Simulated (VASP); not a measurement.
Set up this calculation in VASP 6.6.1, as the native input.

* Task: single point
* Functional: PBE
* Potentials or basis: VASP PAW PBE potentials, release 64 (Au, Li_sv, Pt)
* Cutoff: 650 eV
* k mesh: 5 × 4 × 3
* Occupations: gaussian, width 0.1 eV
* Spin: no spin polarisation
* Dipole correction: no
* Further INCAR settings: ALGO = Normal; EDIFF = 1e-06; NBANDS = 26

The structure of Li2Pt2Au lies in POSCAR:

```
Li2Pt2Au
1.0
    0.0000000000      3.3457380000      0.0000000000
    4.2060700000      0.0000000000      0.0000000000
    2.1030350000      1.6728690000     -5.2598370000
Au Li Pt
1 2 2
Direct
    0.0023846576      0.0679998150      0.0022025397
    0.5297052998      0.3460015082      0.1915576471
    0.4419727761      0.6354690848      0.8135735005
    0.7018799675      0.1958112225      0.6118121151
    0.2967198946      0.7361919621      0.3857815366
```

These files were run (other wordings do the same):

INCAR

```
ALGO     = Normal         # electronic algorithm
EDIFF    = 1E-6           # SCF threshold, eV
ENCUT    = 650            # plane-wave cutoff, eV
GGA      = PE             # functional
GGA_COMPAT= False        
ISIF     = 2              # what is computed and relaxed
ISMEAR   = 0              # smearing method
LASPH    = True           # aspherical terms in the spheres
LCHARG   = False          # write CHGCAR
LREAL    = False          # projectors in reciprocal space
LWAVE    = False          # write WAVECAR
NBANDS   = 26             # bands
NELM     = 120            # most SCF steps
PREC     = Accurate       # precision mode
SIGMA    = 0.1            # smearing width, eV
```

KPOINTS

```
k-points
0
Gamma
  5 4 3
```

Potentials or basis: VASP PAW PBE potentials, release 64 (Au, Li_sv, Pt).

Run with:

```console
$ cat potpaw_PBE.64/Au/POTCAR potpaw_PBE.64/Li_sv/POTCAR potpaw_PBE.64/Pt/POTCAR > POTCAR
$ mpirun -np 1 vasp_std > vasp.out
```

It gave:

| Item | Value |
| --- | --- |
| Pressure | 6.9 GPa |
| Largest force | 1.471 eV/Å |
| Band gap on the k mesh | zero (an odd number of electrons rules out a gap without spin polarisation) |

Caveat: the k points lie up to 0.40 Å⁻¹ apart, too coarse for converged energies and pressures of a metal; spin-orbit coupling is left out, which moves the levels of the heavy elements; forces of over 1 eV/Å act on the atoms, so gaps and moduli don't describe the material at rest.

Wall time 79 s on 1 thread of Intel Xeon 8481C, on a shared host, peak memory 0.27 GiB.
